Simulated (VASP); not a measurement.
# Al2SiF2 (I4/mmm) in VASP: a series of runs, part 2 of 2

VASP 6.6.1. Earlier steps stand in the parts before.

### Step 3. Relaxation of cell and atoms, PBE

This run uses another cell than the first one, of 17.02 Å³/atom.

Input file INCAR:

```
SYSTEM = Al2SiF2
  PREC = Accurate
  ENCUT = 600
  EDIFF = 1E-7
  ISMEAR = 0
  SIGMA = 0.15
  LREAL = .False.
  LASPH = .True.
  NELM = 120
  ALGO = Normal
  ISIF = 3
  LWAVE = .False.
  LCHARG = .False.
  GGA = PE
  IBRION = 2
  NSW = 36
  EDIFFG = -0.08
  GGA_COMPAT = .False.
  NELMIN = 4
```

Input file KPOINTS:

```
regular mesh
0
Gamma
  4 4 4
  0 0 0
```

Input file POSCAR:

```
Al2SiF2
1.0
   -2.3284884400      2.3284884400      3.9235707200
    2.3284884400     -2.3284884400      3.9235707200
    2.3284884400      2.3284884400     -3.9235707200
Al Si F
2 1 2
Direct
    0.7500000000      0.2500000000      0.5000000000
    0.2500000000      0.7500000000      0.5000000000
    0.0000000000      0.0000000000      0.0000000000
    0.5000000000      0.0000000000      0.5000000000
    0.0000000000      0.5000000000      0.5000000000
```

Potentials or basis: VASP PAW PBE potentials, release 64 (Al, Si, F).

Started as:

```sh
cat potpaw_PBE.64/Al/POTCAR potpaw_PBE.64/Si/POTCAR potpaw_PBE.64/F/POTCAR > POTCAR
mpirun -np 1 vasp_std > vasp.out
```

OUTCAR:

```text
SYSTEM = Al2SiF2
   PREC = Accurate
   ENCUT = 600
   EDIFF = 1E-7
   ISMEAR = 0
   LREAL = .False.
   LASPH = .True.
   NELM = 120
   ISIF = 3
   GGA = PE
   IBRION = 2
   NSW = 36
   EDIFFG = -0.08
   NELMIN = 4

 ion  position               nearest neighbor table
   1  0.750  0.250  0.500-   4 1.96   5 1.96   3 3.04   3 3.04   3 3.04   3 3.04   2 3.29   2 3.29
                             2 3.29   2 3.29
   2  0.250  0.750  0.500-   4 1.96   5 1.96   3 3.04   3 3.04   3 3.04   3 3.04   1 3.29   1 3.29
                             1 3.29   1 3.29
   3  0.000  0.000  0.000-   4 2.33   5 2.33   5 2.33   4 2.33   1 3.04   2 3.04   1 3.04   2 3.04
                             1 3.04   1 3.04   2 3.04   2 3.04
   4  0.500  0.000  0.500-   1 1.96   2 1.96   3 2.33   3 2.33
   5  0.000  0.500  0.500-   1 1.96   2 1.96   3 2.33   3 2.33

  LATTYP: Found a body centered tetragonal cell.
 ALAT       =     4.6569768800
 C/A-ratio  =     1.6850290741

  Lattice vectors:
[... 543 lines left out ...]

[... ionic steps 4 to 8 ...]

--------------------------------------- Ionic step        9  -------------------------------------------

 number of electron      23.9999992 magnetization

------------------------ aborting loop because EDIFF is reached ----------------------------------------
[... 73 lines left out ...]
--------------------------------------- Ionic step       11  -------------------------------------------

 number of electron      23.9999987 magnetization

 Free energy of the ion-electron system (eV)
  ---------------------------------------------------
  ext. energy  EPLUGINS =         0.00000000
  ---------------------------------------------------
  free energy    TOTEN  =       -20.19937285 eV

  energy without entropy =      -20.17802542  energy(sigma->0) =      -20.18869914

 E-fermi :   5.2022     XC(G=0):  -9.3135

 val. band max:        5.1997131746   @ k =   0.2500   0.0000  -0.0000
 cond. band min:       5.2609808915   @ k =  -0.2500  -0.2500   0.2500
 fundamental gap:      0.0612677170
 Fermi energy:         5.2022061571

 k-point     1 :       0.0000    0.0000    0.0000
  band No.  band energies     occupation
      1     -20.6380      2.00000
      2     -20.2150      2.00000
      3      -3.7037      2.00000
      4      -3.7037      2.00000
      5      -3.1013      2.00000
      6      -2.9790      2.00000
[... 268 lines left out ...]
  FREE ENERGIE OF THE ION-ELECTRON SYSTEM (eV)
  ---------------------------------------------------
  free  energy   TOTEN  =       -20.1993728509 eV

  energy  without entropy=      -20.1780254202  energy(sigma->0) =      -20.18869914

 reached required accuracy - stopping structural energy minimisation
```

OSZICAR:

```text
N       E                     dE             d eps       ncg     rms          rms(c)
DAV:   1     0.130533830933E+03    0.13053E+03   -0.12376E+04   416   0.145E+03
DAV:   2    -0.113267189090E+02   -0.14186E+03   -0.13907E+03   552   0.272E+02
DAV:   3    -0.208067192642E+02   -0.94800E+01   -0.94082E+01   552   0.789E+01
[... 123 lines left out ...]
DAV:   4    -0.201994588162E+02    0.56014E-03   -0.19326E-03   528   0.401E-01    0.713E-02
DAV:   5    -0.201993709412E+02    0.87875E-04   -0.48597E-04   520   0.209E-01    0.107E-02
DAV:   6    -0.201993731705E+02   -0.22293E-05   -0.29255E-05   432   0.425E-02    0.559E-03
DAV:   7    -0.201993728175E+02    0.35303E-06   -0.11710E-06   544   0.932E-03    0.251E-03
DAV:   8    -0.201993728509E+02   -0.33355E-07   -0.16161E-07   384   0.256E-03
  11 F= -.20199373E+02 E0= -.20188699E+02  d E =-.364332E-02
```

It took 3.2 min on 1 thread of Intel Xeon 8481C, shared host; peak memory 0.27 GiB.

What came out:

```
Free energy                           : -20.1994 eV
Relaxed volume                        : 16.74 Å³/atom
Relaxed cell                          : a = 5.605 Å, b = 5.605 Å, c = 5.605 Å, α = 136.04°, β = 136.04°, γ = 63.91°
Space group after relaxing (to 0.1 Å) : I4/mmm (No. 139)
Energy gained by relaxing             : 53.6 meV/atom
Ionic steps                           : 11
Pressure after relaxing               : 0.3 GPa
Band gap on the k mesh                : zero (bands 12 and 13 overlap by 0.98 eV)
```

Step by step:
```
step  energy change (eV)  largest force (eV/Å)  pressure (GPa)  volume (Å³)
   1              0.0000                0.0000            2.31        85.09
   2             -0.0591                0.0000           -0.27        88.13
   3             -0.0653                0.0000           -1.50        89.99
   4             -0.1001                0.0000           -1.50        88.93
   5             -0.1978                0.0000           -0.54        85.56
   6             -0.1754                0.0000            5.07        78.02
   7             -0.2422                0.0000            1.44        82.29
   8             -0.2416                0.0000            2.04        81.49
   9             -0.2593                0.0000            1.42        82.26
  10             -0.2644                0.0000            0.84        82.97
  11             -0.2681                0.0000            0.29        83.72
```

Final structure:
```
Al Si F
1.0
    -2.09784    2.09784    4.75574
     2.09784   -2.09784    4.75574
     2.09784    2.09784   -4.75574
Al Si F
2 1 2
Direct
  0.75000 0.25000 0.50000
  0.25000 0.75000 0.50000
  0.00000 0.00000 0.00000
  0.50000 0.00000 0.50000
  0.00000 0.50000 0.50000
```

Levels at points of the mesh, in eV from the Fermi level:
| k point | band 8 | band 9 | band 10 | band 11 | band 12 | band 13 | band 14 | band 15 | band 16 |
| --- | --- | --- | --- | --- | --- | --- | --- | --- | --- |
| (0.00, 0.00, 0.00) | -6.28 | -6.28 | -3.95 | -0.73 | -0.16 | -0.16 | 2.25 | 3.04 | 4.55 |
| (0.50, 0.00, 0.00) | -6.57 | -4.79 | -4.45 | -2.12 | -0.42 | 1.81 | 1.85 | 3.00 | 3.23 |
| (0.50, 0.50, 0.00) | -5.81 | -3.74 | -3.71 | -2.97 | -2.09 | -0.07 | 0.52 | 1.16 | 3.00 |
| (0.50, 0.50, 0.50) | -6.29 | -6.29 | -4.87 | 0.30 | 0.30 | 0.95 | 1.39 | 2.46 | 3.85 |

Caveat: the k points lie up to 0.41 Å⁻¹ apart in the final cell, too coarse for converged energies and pressures of a metal.

The gap in the log of VASP goes by the Fermi energy; the results here count the filled bands.